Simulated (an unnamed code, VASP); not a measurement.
**SnTe: VASP beside the unnamed code**

```xyz
2
Lattice="-2.2659 2.2659 3.2377 2.2659 -2.2659 3.2377 2.2659 2.2659 -3.2377" Properties=species:S:1:pos:R:3 pbc="T T T"
Sn    0.0000    0.0000    4.5522
Te    0.0000    0.0000    1.1138
```

Change from the starting cell: species swapped into the CdTe type (Cmc2_1, No. 36).

Alike in both runs: task relaxation of cell and atoms; functional PBE; k mesh 12 × 12 × 12; occupations gaussian, width 0.02 eV; no spin polarisation.

|  | VASP | unnamed code |
| --- | --- | --- |
| version | VASP 6.6.1 | unnamed code |
| potentials or method | VASP PAW PBE potentials, release 64 (Sn_d, Te) | scalar-relativistic, plane waves, PAW |
| plane-wave cutoff (eV) | 600 | 420 |
| valence electrons in the cell | 20 | 30 |

|  | VASP | unnamed code | unnamed code less VASP |
| --- | --- | --- | --- |
| gap on the k mesh at the Fermi level, each at its own relaxed structure (eV) | 0.33 | 0.33 | -0.002 |
| relaxed volume (Å³/atom) | 33.05 | 33.07 | +0.018 |
| relaxed length of the cell vector where the two differ most in proportion (Å) | 4.541 | 4.542 | +0.0005 |

VASP's potentials hold 20 valence electrons a cell and the unnamed code's 30, so a difference there can come from the potentials and not from the codes.

Spin-orbit coupling is off throughout.

Cost of the runs:

- unnamed code: 68 s of wall time on 1 thread of an Intel Xeon 6975P-C (Granite Rapids), started by `dft run input.yaml --threads 1 --pin off --max-ram 2560MiB --backend cpu --events-out ev --progress --plain --runs-dir out`.

Each time is that of a single run on a host shared with other jobs, which can slow it. The unnamed code's time covers its whole relaxation, of 6 steps. The unnamed code was a development build.
